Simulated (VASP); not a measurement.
# Ni (Fm-3m) in VASP: a series of runs

The runs below take Ni through single point, with PBE.

All numbers are computed with VASP 6.6.1; they aren't measurements. Logs are shortened: lines on timing, memory, paths and dates and some standing lists are left out, and cuts for length are marked.

### 1 The cell of the first run

The structure is cubic, space group Fm-3m (No. 225). The conventional cell has a = 3.524 Å, b = 3.524 Å, c = 3.524 Å, α = 90.00°, β = 90.00°, γ = 90.00°. Ni (site symmetry m-3m) has 12 Ni at 2.49 Å within 3.3 Å.

### 2 Single point, PBE, collinear spin, ferromagnetic start

INCAR reads:

```
SYSTEM = Ni
ALGO     = Normal         ! electronic algorithm
EDIFF    = 1E-6           ! SCF threshold, eV
ENCUT    = 600            ! plane-wave cutoff, eV
GGA      = PE             ! functional
GGA_COMPAT= .False.      
ISIF     = 2              ! what is computed and relaxed
ISMEAR   = -1             ! smearing method
ISPIN    = 2              ! spin polarisation
LASPH    = .True.         ! aspherical terms in the spheres
LCHARG   = .False.        ! write CHGCAR
LMAXMIX  = 4              ! l up to which the mixer works
LORBIT   = 11             ! projections on sites
LREAL    = .False.        ! projectors in reciprocal space
LWAVE    = .False.        ! write WAVECAR
MAGMOM   = 2              ! initial moments
NBANDS   = 15             ! bands
NELM     = 200            ! most SCF steps
PREC     = Accurate       ! precision mode
SIGMA    = 0.05           ! smearing width, eV
```

KPOINTS reads:

```
k-points
0
Gamma
  11 11 11
  0 0 0
```

POSCAR reads:

```
Ni
1.0
    0.0000000000      1.7620000000      1.7620000000
    1.7620000000      0.0000000000      1.7620000000
    1.7620000000      1.7620000000      0.0000000000
Ni
1
Direct
    0.0000000000      0.0000000000      0.0000000000
```

Potentials or basis: VASP PAW PBE potentials, release 64 (Ni).

The run is started by

```console
cat potpaw_PBE.64/Ni/POTCAR > POTCAR
mpirun -np 1 vasp_std > vasp.out
```

OUTCAR:

```text
SYSTEM = Ni
   EDIFF = 1E-6
   ENCUT = 600
   GGA = PE
   ISIF = 2
   ISMEAR = -1
   ISPIN = 2
   LASPH = .True.
   LORBIT = 11
   LREAL = .False.
   NELM = 200
   PREC = Accurate

 ion  position               nearest neighbor table
   1  0.000  0.000  0.000-

  LATTYP: Found a face centered cubic cell.
 ALAT       =     3.5240000000

  Lattice vectors:

 A1 = (   0.0000000000,   1.7620000000,   1.7620000000)
 A2 = (   1.7620000000,   0.0000000000,   1.7620000000)
 A3 = (   1.7620000000,   1.7620000000,   0.0000000000)

Analysis of symmetry for initial positions (statically):
=====================================================================
 Subroutine PRICEL returns:
 Original cell was already a primitive cell.

 Routine SETGRP: Setting up the symmetry group for a
 face centered cubic supercell.

 Subroutine GETGRP returns: Found 48 space group operations
 (whereof 48 operations were pure point group operations)
 out of a pool of 48 trial point group operations.

The static configuration has the point symmetry O_h .

Analysis of symmetry for dynamics (positions and initial velocities):
=====================================================================
 Subroutine PRICEL returns:
 Original cell was already a primitive cell.

 Routine SETGRP: Setting up the symmetry group for a
 face centered cubic supercell.

 Subroutine GETGRP returns: Found 48 space group operations
 (whereof 48 operations were pure point group operations)
 out of a pool of 48 trial point group operations.

The dynamic configuration has the point symmetry O_h .

Analysis of structural, dynamic, and magnetic symmetry:
=====================================================================
 Subroutine PRICEL returns:
 Original cell was already a primitive cell.

 Routine SETGRP: Setting up the symmetry group for a
 face centered cubic supercell.

 Subroutine GETGRP returns: Found 48 space group operations
 (whereof 48 operations were pure point group operations)
 out of a pool of 48 trial point group operations.

The overall configuration has the point symmetry O_h .

 Subroutine INISYM returns: Found 48 space group operations
 (whereof 48 operations are pure point group operations),
 and found     1 'primitive' translations

----------------------------------------------------------------------------------------

                                     Primitive cell

  volume of cell :      10.9408

  direct lattice vectors                    reciprocal lattice vectors
     0.000000000  1.762000000  1.762000000    -0.283768445  0.283768445  0.283768445
     1.762000000  0.000000000  1.762000000     0.283768445 -0.283768445  0.283768445
     1.762000000  1.762000000  0.000000000     0.283768445  0.283768445 -0.283768445

  length of vectors
     2.491844297  2.491844297  2.491844297     0.491501364  0.491501364  0.491501364

  position of ions in fractional coordinates (direct lattice)
     0.000000000  0.000000000  0.000000000

  ion indices of the primitive-cell ions
   primitive index   ion index
                 1           1

----------------------------------------------------------------------------------------

 KPOINTS: k-points

Automatic generation of k-mesh.
 Grid dimensions read from file:
 generate k-points for:   11   11   11

 Generating k-lattice:

  Cartesian coordinates                     Fractional coordinates (reciprocal lattice)
    -0.025797131  0.025797131  0.025797131     0.090909091  0.000000000  0.000000000
     0.025797131 -0.025797131  0.025797131     0.000000000  0.090909091  0.000000000
     0.025797131  0.025797131 -0.025797131     0.000000000  0.000000000  0.090909091

  Length of vectors
     0.044681942  0.044681942  0.044681942

  Shift w.r.t. Gamma in fractional coordinates (k-lattice)
     0.000000000  0.000000000  0.000000000

 Subroutine IBZKPT returns following result:
 ===========================================

 Found     56 irreducible k-points:

 Following reciprocal coordinates:
            Coordinates               Weight
  0.000000  0.000000  0.000000      1.000000
  0.090909  0.000000  0.000000      8.000000
  0.181818  0.000000  0.000000      8.000000
  0.272727  0.000000  0.000000      8.000000
  0.363636  0.000000  0.000000      8.000000
  0.454545  0.000000  0.000000      8.000000
[... 16 lines left out ...]
 -0.272727  0.181818  0.000000     24.000000
 -0.181818  0.181818  0.000000     12.000000
 [... further k-points ...]
   k-points           NKPTS =     56   k-points in BZ     NKDIM =     56   number of bands    NBANDS=     15
   number of dos      NEDOS =    301   number of ions     NIONS =      1
   total plane-waves  NPLWV =   8000
   dimension x,y,z NGX =    20 NGY =   20 NGZ =   20
   dimension x,y,z NGXF=    40 NGYF=   40 NGZF=   40
   ions per type =               1
   NGX,Y,Z   is equivalent  to a cutoff of  13.34, 13.34, 13.34 a.u.
   NGXF,Y,Z  is equivalent  to a cutoff of  26.69, 26.69, 26.69 a.u.
 SYSTEM =  Ni
   PREC   = accura    normal or accurate (medium, high low for compatibility)
   ISTART =      0    job   : 0-new  1-cont  2-samecut
   ICHARG =      2    charge: 1-file 2-atom 10-const
   ISPIN  =      2    spin polarized calculation?
   LNONCOLLINEAR =      F non collinear calculations
   LSORBIT =      F    spin-orbit coupling
   LASPH  =      T    aspherical Exc in radial PAW
   ENCUT  =  600.0 eV  44.10 Ry    6.64 a.u.   4.98  4.98  4.98*2*pi/ulx,y,z
   NELM   =    200;   NELMIN=  2; NELMDL= -5     # of ELM steps
   EDIFF  = 0.1E-05   stopping-criterion for ELM
   LREAL  =      F    real-space projection
   EDIFFG = 0.1E-04   stopping-criterion for IOM
   NSW    =      0    number of steps for IOM
   IBRION =     -1    ionic relax: 0-MD 1-quasi-New 2-CG
   NFREE  =      0    steps in history (QN), initial steepest desc. (CG)
   ISIF   =      2    stress and relaxation
   ISYM   =      2    0-nonsym 1-usesym 2-fastsym
   POTIM  = 0.5000    time-step for ionic-motion
   TEBEG  =    0.0;   TEEND  =   0.0 temperature during run
   PSTRESS=    0.0 pullay stress
   NELECT =      10.0000    total number of electrons
   NUPDOWN=      -1.0000    fix difference up-down
   EMIN   =  10.00;   EMAX   =-10.00  energy-range for DOS
   EFERMI =   0.00;   METHOD = LEGACY
   ISMEAR =    -1;   SIGMA  =   0.05  broadening in eV -4-tet -1-fermi 0-gaus
   EFERMI_NEDOS =   21; number of points for ismear=-14 and -15
   IALGO  =     38    algorithm
   IMIX   =      4    mixing-type and parameters
     AMIX     =   0.40;   BMIX     =  1.00
     AMIX_MAG =   1.60;   BMIX_MAG =  1.00
  volume/ion in A,a.u.               =      10.94        73.83
  Fermi-wavevector in a.u.,A,eV,Ry     =   1.588762  3.002325 34.343359  2.524166
  Thomas-Fermi vector in A             =   2.687716
   LORBIT       =     11    0 simple, 1 ext, 2 COOP (PROOUT), +10 PAW based schemes
   GGA     = PE    functional components
   LHFCALC =     F    Hartree Fock is set to
   AEXX    =    0.0000 exact exchange contribution
   IVDW    =     0    specifies the selected vdW correction
   LEPSILON=     F    determine dielectric tensor
   LRPA    =     F    only Hartree local field effects (RPA)
 spin polarized calculation
  energy-cutoff  :      600.00
  volume of cell :       10.94
 maximum number of plane-waves:       375
   NGX =  9   NGY =  9   NGZ =  9

 number of electron      10.0000010 magnetization       0.5754966

 Free energy of the ion-electron system (eV)
  ---------------------------------------------------
  ext. energy  EPLUGINS =         0.00000000
  ---------------------------------------------------
  free energy    TOTEN  =        -5.47765391 eV

  energy without entropy =       -5.46333586  energy(sigma->0) =       -5.47049488

 E-fermi :   9.2876     XC(G=0): -13.2217

 val. band max:        9.2602400682   @ k =   0.3636   0.1818   0.0000
 cond. band min:       9.3244939459   @ k =   0.4545   0.4545   0.0000
 fundamental gap:      0.0642538777
 Fermi energy:         9.2875552351

 spin component 1

 k-point     1 :       0.0000    0.0000    0.0000
  band No.  band energies     occupation
      1       0.3311      1.00000
      2       6.9085      1.00000
      3       6.9085      1.00000
      4       6.9085      1.00000
      5       8.0704      1.00000
      6       8.0704      1.00000
      7      32.9768      0.00000
      8      36.7957      0.00000
      9      36.7957      0.00000
     10      36.7957      0.00000
     11      39.7205      0.00000
     12      39.7205      0.00000
     13      39.7205      0.00000
     14      42.6923      0.00000
     15      48.9344      0.00000
[... 397 lines left out ...]
 k-point    24 :      -0.1818    0.1818    0.0000
  band No.  band energies     occupation
      1       3.3877      1.00000
      2       6.3230      1.00000
      3       7.0238      1.00000
      4       7.5265      1.00000
      5       7.6505      1.00000
      6       8.8177      0.99992
      7      24.5633      0.00000
      8      25.3812      0.00000
      9      35.2548      0.00000
     10      36.2195      0.00000
     11      38.3353      0.00000
     12      41.2986      0.00000
     13      41.8911      0.00000
     14      47.4126      0.00000
     15      50.6763      0.00000

 [... further k-points ...]

 spin component 2

 k-point     1 :       0.0000    0.0000    0.0000
  band No.  band energies     occupation
      1       0.2852      1.00000
      2       7.6074      1.00000
      3       7.6074      1.00000
      4       7.6074      1.00000
      5       8.6126      1.00000
      6       8.6126      1.00000
      7      32.8085      0.00000
      8      36.7661      0.00000
      9      36.7661      0.00000
     10      36.7661      0.00000
     11      39.8025      0.00000
     12      39.8025      0.00000
     13      39.8025      0.00000
     14      42.5581      0.00000
     15      49.1075      0.00000
[... 397 lines left out ...]
 k-point    24 :      -0.1818    0.1818    0.0000
  band No.  band energies     occupation
      1       3.3831      1.00000
      2       6.9443      1.00000
      3       7.6013      1.00000
      4       8.1665      1.00000
      5       8.2580      1.00000
      6       9.4473      0.03933
      7      24.6877      0.00000
      8      25.4431      0.00000
      9      35.2103      0.00000
     10      36.2675      0.00000
     11      38.2375      0.00000
     12      41.3381      0.00000
     13      41.9783      0.00000
     14      47.5647      0.00000
     15      50.6439      0.00000

 [... further k-points ...]

------------------------ aborting loop because EDIFF is reached ----------------------------------------

  FORCE on cell =-STRESS in cart. coord.  units (eV):
  Direction    XX          YY          ZZ          XY          YZ          ZX
  --------------------------------------------------------------------------------------
  -------------------------------------------------------------------------------------
  Total       -0.0818086     -0.0818086     -0.0818086      0.0000000      0.0000000      0.0000000
  in kB      -11.9801391    -11.9801391    -11.9801391      0.0000000      0.0000000      0.0000000
  external PRESSURE =     -11.9801391 kB  Pullay stress =       0.0000000 kB

 VOLUME and BASIS-vectors are now :
 -----------------------------------------------------------------------------
  energy-cutoff  :      600.00
  volume of cell :       10.94
      direct lattice vectors                 reciprocal lattice vectors
     0.000000000  1.762000000  1.762000000    -0.283768445  0.283768445  0.283768445
     1.762000000  0.000000000  1.762000000     0.283768445 -0.283768445  0.283768445
     1.762000000  1.762000000  0.000000000     0.283768445  0.283768445 -0.283768445

 POSITION                                       TOTAL-FORCE (eV/Angst)
 -----------------------------------------------------------------------------------
      0.00000      0.00000      0.00000        -0.000000     -0.000000     -0.000000
 -----------------------------------------------------------------------------------
    total drift:                                0.000000      0.000000      0.000000

  FREE ENERGIE OF THE ION-ELECTRON SYSTEM (eV)
  ---------------------------------------------------
  free  energy   TOTEN  =        -5.4776539095 eV

  energy  without entropy=       -5.4633358573  energy(sigma->0) =       -5.47049488

 total charge

# of ion       s       p       d       tot
------------------------------------------
    1        0.494   0.492   8.314   9.300

 magnetization (x)

# of ion       s       p       d       tot
------------------------------------------
    1       -0.008  -0.026   0.624   0.590
```

Run time: 17 s. Hardware: 1 thread of Intel Xeon 8481C, shared host; peak memory 0.14 GiB.

What came out:

- Free energy: -5.4777 eV
- Pressure: -1.2 GPa
- Net moment: 0.58 μB per cell
- Site moments: Ni +0.59 μB
- Valence electrons inside the program's atomic spheres: Ni 9.30

Levels at points of the mesh, in eV from the Fermi level:
Spin up:
```csv
k point,band 1,band 2,band 3,band 4,band 5,band 6,band 7,band 8,band 9,band 10
"(0.00, 0.00, 0.00)",-8.96,-2.38,-2.38,-2.38,-1.22,-1.22,23.69,27.51,27.51,27.51
```
Spin down:
```csv
k point,band 3,band 4,band 5,band 6,band 7,band 8
"(0.00, 0.00, 0.00)",-1.68,-1.68,-0.67,-0.67,23.52,27.48
```

### 3 Single point, PBE, collinear spin, ferromagnetic start

INCAR reads:

```
ALGO = Normal ; EDIFF = 1E-6
ENCUT = 600 ; GGA = PE
GGA_COMPAT = F ; ISIF = 2
ISMEAR = -1 ; ISPIN = 2
LASPH = T ; LCHARG = F
LMAXMIX = 4 ; LORBIT = 11
LREAL = F ; LWAVE = F
MAGMOM = 2 ; NBANDS = 15
NELM = 200 ; PREC = Accurate
SIGMA = 0.05
```

KPOINTS reads:

```
k-points
0
Gamma
  6 6 6
```

POSCAR is that of step 2.

Potentials or basis: VASP PAW PBE potentials, release 64 (Ni).

The run is started by

```console
cat potpaw_PBE.64/Ni/POTCAR > POTCAR
mpirun -np 1 vasp_std > vasp.out
```

Run time: 6.7 s. Hardware: 1 thread of Intel Xeon 8481C, shared host; peak memory 0.13 GiB.

Results (log left out):

```yaml
Free_energy: -5.4993 eV
Pressure: -1.7 GPa
Net_moment: 0.63 μB per cell
Site_moments: Ni +0.65 μB
Valence_electrons_inside_the_program's_atomic_spheres: Ni 9.30
```

Levels at points of the mesh, in eV from the Fermi level:
Spin up:
```csv
k point,band 1,band 2,band 3,band 4,band 5,band 6,band 7,band 8,band 9,band 10
"(0.00, 0.00, 0.00)",-8.82,-2.31,-2.31,-2.31,-1.19,-1.19,23.84,27.64,27.64,27.64
"(0.50, 0.00, 0.00)",-4.68,-2.31,-2.31,-0.52,-0.52,-0.13,5.75,22.33,24.72,24.72
"(0.50, 0.50, 0.00)",-4.52,-4.05,-0.49,-0.38,-0.38,2.59,9.28,14.92,14.92,19.80
```
Spin down:
```tsv
k point	band 3	band 4	band 5	band 6	band 7	band 8
(0.00, 0.00, 0.00)	-1.57	-1.57	-0.54	-0.54	23.64	27.61
(0.50, 0.00, 0.00)	-1.67	-0.22	0.26	0.26	6.16	22.15
(0.50, 0.50, 0.00)	0.19	0.48	0.48	2.53	9.54	14.91
```

Caveat: the k points lie up to 0.51 Å⁻¹ apart.

### 4 Single point, PBE, collinear spin, ferromagnetic start

INCAR reads:

```
SYSTEM = Ni
ALGO = Normal ; EDIFF = 1E-6
ENCUT = 600 ; GGA = PE
GGA_COMPAT = .FALSE. ; ISIF = 2
ISMEAR = -1 ; ISPIN = 2
LASPH = .TRUE. ; LCHARG = .TRUE.
LELF = .TRUE. ; LMAXMIX = 4
LORBIT = 11 ; LREAL = .FALSE.
LVHAR = .TRUE. ; LWAVE = .FALSE.
MAGMOM = 2 ; NBANDS = 15
NELM = 200 ; PREC = Accurate
SIGMA = 0.1
```

KPOINTS reads:

```
k-points
0
G
  11 11 11
  0 0 0
```

POSCAR is that of step 3.

The run is started by

```console
cat potpaw_PBE.64/Ni/POTCAR > POTCAR
mpirun -np 1 vasp_std > vasp.out
```

It took 21 s on 1 thread of Intel Xeon 8481C, shared host; peak memory 0.14 GiB.

It converged, with:

| Property | Result |
| --- | --- |
| Free energy | -5.4987 eV |
| Pressure | -0.9 GPa |
| Net moment | 0.58 μB per cell |
| Site moments | Ni +0.59 μB |
| Valence electrons inside the program's atomic spheres | Ni 9.30 |

Levels at points of the mesh, in eV from the Fermi level:
Spin up:
| k point | band 3 | band 4 | band 5 | band 6 | band 7 | band 8 |
| --- | --- | --- | --- | --- | --- | --- |
| (0.00, 0.00, 0.00) | -2.36 | -2.36 | -1.21 | -1.21 | 23.70 | 27.52 |
Spin down:
```tsv
k point	band 3	band 4	band 5	band 6	band 7	band 8
(0.00, 0.00, 0.00)	-1.67	-1.67	-0.66	-0.66	23.54	27.49
```

### 5 The runs side by side

| k mesh | smearing | gap on the mesh (eV) | pressure (GPa) | moment (μB) |
| --- | --- | --- | --- | --- |
| 11 × 11 × 11 | fermi-dirac 0.05 eV | none | -1.2 | 0.58 |
| 6 × 6 × 6 | fermi-dirac 0.05 eV | none | -1.7 | 0.63 |
| 11 × 11 × 11 | fermi-dirac 0.1 eV | none | -0.9 | 0.58 |

Alike in all rows: task single point; level PBE; potentials or basis VASP PAW PBE potentials, release 64 (Ni); spin collinear, ferromagnetic start; cell as given; cutoff (eV) 600.

Caveats: some runs use coarse meshes.

Total energies depend on the potentials used, so only differences within one code and one set of settings carry meaning.

The gap in the log of VASP goes by the Fermi energy; the results here count the filled bands.